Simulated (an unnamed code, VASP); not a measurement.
**Two plane-wave programs on MgSe**

```
Mg Se
1.0
     0.00000    2.96851    2.96851
     2.96851    0.00000    2.96851
     2.96851    2.96851    0.00000
Mg Se
1 1
Direct
  0.00000 0.00000 0.00000
  0.25000 0.25000 0.25000
```

Alike in both runs: functional PBEsol; k mesh 6 × 6 × 6; occupations gaussian, width 0.02 eV; no spin polarisation.

The unnamed code relaxed the structure, and its values are those at the end. VASP's run is a single point on that final structure, the one shown.

```csv
,VASP,unnamed code
version,VASP 6.6.1,unnamed code
potentials or method,"VASP PAW PBE potentials, release 64 (Mg, Se), cutoff 600 eV","scalar-relativistic, plane waves, PAW"
valence electrons in the cell,8,26
```

|  | VASP | unnamed code | unnamed code less VASP |
| --- | --- | --- | --- |
| gap on the k mesh at the Fermi level (eV) | 2.52 | 2.52 | -0.003 |
| least direct gap on the mesh (eV) | 2.52 | 2.52 | -0.003 |
| pressure (GPa) | 0.0 | 0.0 | 0.00 |

VASP's potentials were made for PBE, not for PBEsol, and the unnamed code warns of the same on its side. With one functional, cell and mesh, what is left measures potentials, basis and numerics. VASP's potentials hold 8 valence electrons a cell and the unnamed code's 26, so a difference there can come from the potentials and not from the codes.

Run times:

- unnamed code: 1.2 s of wall time on 4 threads of an AMD EPYC 9R45 (Zen 5), started by `dft run input.yaml --threads 4 --pin off --max-ram 10240MiB --backend cpu --events-out ev --progress --plain --runs-dir out`.

Each run was timed once on a shared host, so it is rough. The unnamed code's time covers its whole relaxation, of 4 steps. The unnamed code was a development build. These times show the scale of the cost.
